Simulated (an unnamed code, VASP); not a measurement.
## One calculation of Ba3B2, two programs

```
CELL_PARAMETERS angstrom
-3.33835 2.02609 7.26942
3.33835 -2.02609 7.26942
3.33835 2.02609 -7.26942
ATOMIC_POSITIONS crystal
Ba 0.35589 0.85589 0.50000
Ba 0.64411 0.14411 0.50000
Ba 0.50000 0.50000 0.00000
B 0.00000 0.11684 0.11684
B 0.00000 0.88316 0.88316
```

Alike in both runs: functional PBE; k mesh 4 × 4 × 4; occupations gaussian, width 0.1 eV; no spin polarisation.

The unnamed code relaxed the structure, and its values are those at the end. VASP's run is a single point on that final structure, the one shown.

|  | VASP | unnamed code |
| --- | --- | --- |
| version | VASP 6.6.1 | unnamed code |
| potentials or method | VASP PAW PBE potentials, release 64 (Ba_sv, B) | scalar-relativistic, plane waves, PAW |
| plane-wave cutoff (eV) | 520 | 420 |
| valence electrons in the cell | 36 | 36 |

```csv
,VASP,unnamed code,unnamed code less VASP
gap on the k mesh at the Fermi level (eV),none,none,-
pressure (GPa),0.4,0.0,-0.37
rms of the force components (eV/Å),0.045,0.005,-0.0399
```

A gap of «none» marks a metal or a gap that the smearing closes.

The k mesh is coarse, so the values compare programs but aren't converged. Neither program's run includes spin-orbit coupling.

How long it took:

- unnamed code: 39 s of wall time on 1 thread of an AMD EPYC 9R45 (Zen 5), started by `dft run input.yaml --threads 1 --pin off --max-ram 2560MiB --backend cpu --events-out ev --progress --plain --runs-dir out`.

Each time is that of a single run on a shared host, so it is rough. The unnamed code's time covers its whole relaxation, of 29 steps. The unnamed code was a development build. These times show the scale of the cost.
